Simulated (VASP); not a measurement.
# TaN in VASP: a series of runs, part 2 of 2

VASP 6.6.1.

### 3 Single point, PBE

File INCAR:

```
PREC = Accurate
ENCUT = 520
EDIFF = 1E-7
ISMEAR = -1
SIGMA = 0.08
LREAL = F
LASPH = T
NELM = 100
ALGO = Normal
ISIF = 2
LWAVE = F
LCHARG = F
LDIPOL = T
IDIPOL = 3
DIPOL = 0.5 0.5 0.500
GGA = PE
NBANDS = 42
```

File KPOINTS:

```
Automatic mesh
0
Gamma
  13 13 1
```

File POSCAR:

```
TaN
1.0
    3.1233934549      0.0000000000      0.0000000000
    0.0000000000      3.1233934549      0.0000000000
    0.0000000000      0.0000000000     22.6257000000
Ta N
4 4
Direct
    0.0000000000      0.0000000000      0.3596835793
    0.5000000000      0.5000000000      0.4455265310
    0.0000000000      0.0000000000      0.5544734688
    0.5000000000      0.5000000000      0.6403164202
    0.5000000000      0.5000000000      0.3432136011
    0.0000000000      0.0000000000      0.4542031036
    0.5000000000      0.5000000000      0.5457968962
    0.0000000000      0.0000000000      0.6567863988
```

Potentials or basis: VASP PAW PBE potentials, release 64 (Ta_pv, N).

The run is started by

```sh
> cat potpaw_PBE.64/Ta_pv/POTCAR potpaw_PBE.64/N/POTCAR > POTCAR
> mpirun -np 1 vasp_std > vasp.out
```

OUTCAR:

```text
PREC = Accurate
   ENCUT = 520
   EDIFF = 1E-7
   ISMEAR = -1
   LREAL = F
   LASPH = T
   NELM = 100
   ISIF = 2
   GGA = PE

 ion  position               nearest neighbor table
   1  0.000  0.000  0.360-   6 2.14   5 2.24   5 2.24   5 2.24   5 2.24   2 2.94   2 2.94   2 2.94
                             2 2.94
   2  0.500  0.500  0.446-   6 2.22   6 2.22   6 2.22   6 2.22   7 2.27   5 2.31   1 2.94   1 2.94
                             1 2.94   1 2.94   3 3.31   3 3.31   3 3.31   3 3.31
   3  0.000  0.000  0.554-   7 2.22   7 2.22   7 2.22   7 2.22   6 2.27   8 2.31   4 2.94   4 2.94
                             4 2.94   4 2.94   2 3.31   2 3.31   2 3.31   2 3.31
   4  0.500  0.500  0.640-   7 2.14   8 2.24   8 2.24   8 2.24   8 2.24   3 2.94   3 2.94   3 2.94
                             3 2.94
   5  0.500  0.500  0.343-   1 2.24   1 2.24   1 2.24   1 2.24   2 2.31
   6  0.000  0.000  0.454-   1 2.14   2 2.22   2 2.22   2 2.22   2 2.22   3 2.27
   7  0.500  0.500  0.546-   4 2.14   3 2.22   3 2.22   3 2.22   3 2.22   2 2.27
   8  0.000  0.000  0.657-   4 2.24   4 2.24   4 2.24   4 2.24   3 2.31

  LATTYP: Found a simple tetragonal cell.
 ALAT       =     3.1233934549
 C/A-ratio  =     7.2439480734

  Lattice vectors:

 A1 = (   3.1233934549,   0.0000000000,   0.0000000000)
 A2 = (   0.0000000000,   3.1233934549,   0.0000000000)
 A3 = (   0.0000000000,   0.0000000000,  22.6257000000)

Analysis of symmetry for initial positions (statically):
=====================================================================
 Subroutine PRICEL returns:
 Original cell was already a primitive cell.

 Routine SETGRP: Setting up the symmetry group for a
 simple tetragonal supercell.

 Subroutine GETGRP returns: Found 16 space group operations
 (whereof  8 operations were pure point group operations)
 out of a pool of 16 trial point group operations.

The static configuration has the point symmetry C_4v.
 The point group associated with its full space group is D_4h.

Analysis of symmetry for dynamics (positions and initial velocities):
=====================================================================
 Subroutine PRICEL returns:
 Original cell was already a primitive cell.

 Routine SETGRP: Setting up the symmetry group for a
 simple tetragonal supercell.

 Subroutine GETGRP returns: Found 16 space group operations
 (whereof  8 operations were pure point group operations)
 out of a pool of 16 trial point group operations.

The dynamic configuration has the point symmetry C_4v.
 The point group associated with its full space group is D_4h.

 Subroutine INISYM returns: Found 16 space group operations
 (whereof  8 operations are pure point group operations),
 and found     1 'primitive' translations

----------------------------------------------------------------------------------------

                                     Primitive cell

  volume of cell :     220.7270

  direct lattice vectors                    reciprocal lattice vectors
     3.123393455  0.000000000  0.000000000     0.320164595  0.000000000  0.000000000
     0.000000000  3.123393455  0.000000000     0.000000000  0.320164595  0.000000000
[... 78 lines left out ...]
 [... further k-points ...]
   k-points           NKPTS =     28   k-points in BZ     NKDIM =     28   number of bands    NBANDS=     42
   number of dos      NEDOS =    301   number of ions     NIONS =      8
   total plane-waves  NPLWV =  96768
   dimension x,y,z NGX =    24 NGY =   24 NGZ =  168
   dimension x,y,z NGXF=    48 NGYF=   48 NGZF=  336
   ions per type =               4   4
   NGX,Y,Z   is equivalent  to a cutoff of  12.77, 12.77, 12.34 a.u.
   NGXF,Y,Z  is equivalent  to a cutoff of  25.55, 25.55, 24.69 a.u.
 SYSTEM =  unknown system
   PREC   = accura    normal or accurate (medium, high low for compatibility)
   ISTART =      0    job   : 0-new  1-cont  2-samecut
   ICHARG =      2    charge: 1-file 2-atom 10-const
   ISPIN  =      1    spin polarized calculation?
   LNONCOLLINEAR =      F non collinear calculations
   LSORBIT =      F    spin-orbit coupling
   LASPH  =      T    aspherical Exc in radial PAW
   ENCUT  =  520.0 eV  38.22 Ry    6.18 a.u.   5.81  5.81 42.07*2*pi/ulx,y,z
   NELM   =    100;   NELMIN=  2; NELMDL= -5     # of ELM steps
   EDIFF  = 0.1E-06   stopping-criterion for ELM
   LREAL  =      F    real-space projection
   EDIFFG = 0.1E-05   stopping-criterion for IOM
   NSW    =      0    number of steps for IOM
   IBRION =     -1    ionic relax: 0-MD 1-quasi-New 2-CG
   NFREE  =      0    steps in history (QN), initial steepest desc. (CG)
   ISIF   =      2    stress and relaxation
   ISYM   =      2    0-nonsym 1-usesym 2-fastsym
   POTIM  = 0.5000    time-step for ionic-motion
   TEBEG  =    0.0;   TEEND  =   0.0 temperature during run
   PSTRESS=    0.0 pullay stress
   NELECT =      64.0000    total number of electrons
   NUPDOWN=      -1.0000    fix difference up-down
   EMIN   =  10.00;   EMAX   =-10.00  energy-range for DOS
   EFERMI =   0.00;   METHOD = LEGACY
   ISMEAR =    -1;   SIGMA  =   0.08  broadening in eV -4-tet -1-fermi 0-gaus
   EFERMI_NEDOS =   21; number of points for ismear=-14 and -15
   IALGO  =     38    algorithm
   IMIX   =      4    mixing-type and parameters
     AMIX     =   0.40;   BMIX     =  1.00
     AMIX_MAG =   1.60;   BMIX_MAG =  1.00
  volume/ion in A,a.u.               =      27.59       186.19
  Fermi-wavevector in a.u.,A,eV,Ry     =   1.083552  2.047616 15.974390  1.174085
  Thomas-Fermi vector in A             =   2.219621
   LORBIT       =      0    0 simple, 1 ext, 2 COOP (PROOUT), +10 PAW based schemes
   GGA     = PE    functional components
   LHFCALC =     F    Hartree Fock is set to
   AEXX    =    0.0000 exact exchange contribution
   IVDW    =     0    specifies the selected vdW correction
   LEPSILON=     F    determine dielectric tensor
   LRPA    =     F    only Hartree local field effects (RPA)
 non-spin polarized calculation
  energy-cutoff  :      520.00
  volume of cell :      220.73
 maximum number of plane-waves:      5990
 NGX is ok and might be reduce to    24

 number of electron      64.0000000 magnetization

 dipolmoment           0.000000      0.000000      0.000000 electrons x Angstroem

 Free energy of the ion-electron system (eV)
  ---------------------------------------------------
  ext. energy  EPLUGINS =         0.00000000
  ---------------------------------------------------
  free energy    TOTEN  =       -86.30440301 eV

  energy without entropy =      -86.22523091  energy(sigma->0) =      -86.26481696

 E-fermi :   1.6237     XC(G=0):  -6.0649

 val. band max:        1.6123697309   @ k =   0.0769   0.0000   0.0000
 cond. band min:       1.6413769730   @ k =   0.0000   0.0000   0.0000
 fundamental gap:      0.0290072421
 Fermi energy:         1.6237047856

 k-point     1 :       0.0000    0.0000    0.0000
  band No.  band energies     occupation
      1     -34.4898      2.00000
      2     -34.4213      2.00000
      3     -34.1538      2.00000
      4     -34.1538      2.00000
      5     -34.1125      2.00000
      6     -34.1125      2.00000
[... 1069 lines left out ...]
     41       4.7686      0.00000
     42       4.8629      0.00000

 [... further k-points ...]

------------------------ aborting loop because EDIFF is reached ----------------------------------------

 vacuum level on the upper side and lower side of the slab       (xc-potential included)        -0.121        -0.121

  FORCE on cell =-STRESS in cart. coord.  units (eV):
  Direction    XX          YY          ZZ          XY          YZ          ZX
  --------------------------------------------------------------------------------------
  -------------------------------------------------------------------------------------
  Total       -9.7405905     -9.7405905      0.2875241      0.0000000     -0.0000000      0.0000000
  in kB      -70.7034250    -70.7034250      2.0870334      0.0000000     -0.0000000      0.0000000
  external PRESSURE =     -46.4399389 kB  Pullay stress =       0.0000000 kB

 VOLUME and BASIS-vectors are now :
 -----------------------------------------------------------------------------
  energy-cutoff  :      520.00
  volume of cell :      220.73
      direct lattice vectors                 reciprocal lattice vectors
     3.123393455  0.000000000  0.000000000     0.320164595  0.000000000  0.000000000
     0.000000000  3.123393455  0.000000000     0.000000000  0.320164595  0.000000000
     0.000000000  0.000000000 22.625700000     0.000000000  0.000000000  0.044197528

 POSITION                                       TOTAL-FORCE (eV/Angst)
 -----------------------------------------------------------------------------------
      0.00000      0.00000      8.13809        -0.000000     -0.000000     -0.033268
      1.56170      1.56170     10.08035         0.000000     -0.000000     -0.009838
      0.00000      0.00000     12.54535        -0.000000      0.000000      0.009838
      1.56170      1.56170     14.48761        -0.000000     -0.000000      0.033268
      1.56170      1.56170      7.76545        -0.000000      0.000000     -0.019657
      0.00000      0.00000     10.27666        -0.000000      0.000000      0.006021
      1.56170      1.56170     12.34904        -0.000000     -0.000000     -0.006021
      0.00000      0.00000     14.86025        -0.000000     -0.000000      0.019657
 -----------------------------------------------------------------------------------
    total drift:                                0.000000     -0.000000      0.000028

  FREE ENERGIE OF THE ION-ELECTRON SYSTEM (eV)
  ---------------------------------------------------
  free  energy   TOTEN  =       -86.3044030086 eV

  energy  without entropy=      -86.2252309108  energy(sigma->0) =      -86.26481696

 vacuum level on the upper side and lower side of the slab         4.662         4.662
```

Run time: 3.5 min. Hardware: 1 thread of Intel Xeon 6975P-C (Granite Rapids), shared host; peak memory 0.42 GiB.

What came out:

```yaml
Free_energy: -86.3044 eV
Largest_force: 0.033 eV/Å
Band_gap_on_the_k_mesh: zero (bands 32 and 33 overlap by 2.36 eV)
```

Forces on the atoms (eV/Å):
```
Ta   0.000  0.000 -0.033
Ta   0.000  0.000 -0.010
Ta   0.000  0.000  0.010
Ta   0.000  0.000  0.033
N    0.000  0.000 -0.020
N    0.000  0.000  0.006
N    0.000  0.000 -0.006
N    0.000  0.000  0.020
```

Caveat: spin-orbit coupling is left out, which moves the levels of the heavy elements.

The gap in the log of VASP goes by the Fermi energy; the results here count the filled bands.